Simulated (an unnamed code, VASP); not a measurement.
## Two plane-wave programs on Al3SbP2

```
CELL_PARAMETERS angstrom
-2.00907 2.00907 8.52097
2.00907 -2.00907 8.52097
2.00907 2.00907 -8.52097
ATOMIC_POSITIONS crystal
P 0.17342 0.17342 0.00000
P 0.82658 0.82658 0.00000
Al 0.75000 0.25000 0.50000
Al 0.40354 0.90354 0.50000
Al 0.09646 0.59646 0.50000
Sb 0.50000 0.50000 0.00000
```

Alike in both runs: task single point; functional PBE; k mesh 8 × 8 × 8; no spin polarisation.

|  | VASP | unnamed code |
| --- | --- | --- |
| version | VASP 6.6.1 | unnamed code |
| potentials or method | VASP PAW PBE potentials, release 64 (P, Al, Sb) | plane waves, PAW |
| plane-wave cutoff (eV) | 520 | 420 |
| occupations | gaussian, width 0.01 eV | fixed |
| valence electrons in the cell | 24 | 34 |

The unnamed code gave:

```
gap on the k mesh at the Fermi level (eV) : 1.01
pressure (GPa)                            : 2.3
rms of the force components (eV/Å)        : 0.013
```

Question: What did VASP give for the same quantities?

Answer: gap on the k mesh at the Fermi level (eV): 1.00; pressure (GPa): 2.3; rms of the force components (eV/Å): 0.028.

VASP's potentials hold 24 valence electrons a cell and the unnamed code's 34, so a difference there can come from the potentials and not from the codes.

Spin-orbit coupling is off throughout.

Run times:

|  | VASP | unnamed code |
| --- | --- | --- |
| wall time | not given | 12 s |
| run on | 1 core | 2 threads |
| processor | Intel Xeon 6975P-C (Granite Rapids) | Intel Xeon Platinum 8259CL (Skylake/Cascade Lake) |
| launch command | `mpirun -np 1 vasp_std > vasp.out` | `dft run input.yaml --threads 2 --pin off --max-ram 3686MiB --backend cpu --events-out ev --progress --plain --runs-dir out` |

Each run was timed once on a shared host, so it is rough. A run may also have computed things that aren't shown. The unnamed code was a development build.
